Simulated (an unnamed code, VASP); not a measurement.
Ag in VASP and in the unnamed code

Contents of INCAR:

```
SYSTEM = Ag
PREC = Accurate
ENCUT = 500
EDIFF = 1E-7
ISMEAR = 0
SIGMA = 0.1
LREAL = .False.
LASPH = .True.
NELM = 120
ALGO = Normal
ISIF = 3
LWAVE = .False.
LCHARG = .False.
GGA = PE
IBRION = 2
NSW = 90
EDIFFG = -0.0325
GGA_COMPAT = .False.
NELMIN = 4
```

Contents of KPOINTS:

```
regular mesh
0
Gamma
  4 4 4
  0 0 0
```

POSCAR

```
Ag
1.0
    0.0000000000      3.7858129126      3.7858129126
    3.7858129126      0.0000000000      3.7858129126
    3.7858129126      3.7858129126      0.0000000000
Ag
1
Direct
    0.0000000000      0.0000000000      0.0000000000
```

Input for the unnamed code:

```yaml
crystal:
  lattice:
    - [0.0, 3.7858129126, 3.7858129126]
    - [3.7858129126, 0.0, 3.7858129126]
    - [3.7858129126, 3.7858129126, 0.0]
  atoms:
    - { symbol: Ag, position: [0.0, 0.0, 0.0] }
basis:
  ecutwfc: 420
kpoints:
  mp_grid: { grid: [4, 4, 4] }
hamiltonian:
  xc: pbe
scf:
  occupations: { method: gaussian, width: 0.1 }
output:
  forces: true
  stress: true
  eigenvalues: true
relax:
  adjacent_minimum: "off"
  f_tol: 0.0325
  max_steps: 70
  cell: { stress_tol: 0.24 }
```

Alike in both runs: task relaxation of cell and atoms; functional PBE; k mesh 4 × 4 × 4; occupations gaussian, width 0.1 eV; no spin polarisation.

|  | VASP | unnamed code |
| --- | --- | --- |
| version | VASP 6.6.1 | unnamed code |
| potentials or method | VASP PAW PBE potentials, release 64 (Ag) | scalar-relativistic, plane waves, PAW |
| plane-wave cutoff (eV) | 500 | 420 |
| valence electrons in the cell | 11 | 19 |

|  | VASP | unnamed code | unnamed code less VASP |
| --- | --- | --- | --- |
| gap on the k mesh at the Fermi level, each at its own relaxed structure (eV) | none | none | - |
| relaxed volume (Å³/atom) | 17.98 | 17.98 | +0.006 |
| relaxed length of the cell vector where the two differ most in proportion (Å) | 2.940 | 2.941 | +0.0003 |

A gap of «none» marks a metal or a gap that the smearing closes. VASP's potentials hold 11 valence electrons a cell and the unnamed code's 19, so a difference there can come from the potentials and not from the codes.

Noted on VASP's run: the volume moved by over 15 %.

Run times:

|  | VASP | unnamed code |
| --- | --- | --- |
| wall time | not given | 5.5 s |
| run on | 1 core | 2 threads |
| processor | Intel Xeon 8259CL | Arm Neoverse V2 |
| launch command | `mpirun -np 1 vasp_std > vasp.out` | `dft run input.yaml --threads 2 --pin off --max-ram 5120MiB --backend cpu --events-out ev --progress --plain --runs-dir out` |

Each run was timed once on a host shared with other jobs, which can slow it. The unnamed code's time covers its whole relaxation, of 16 steps. The unnamed code was a development build.
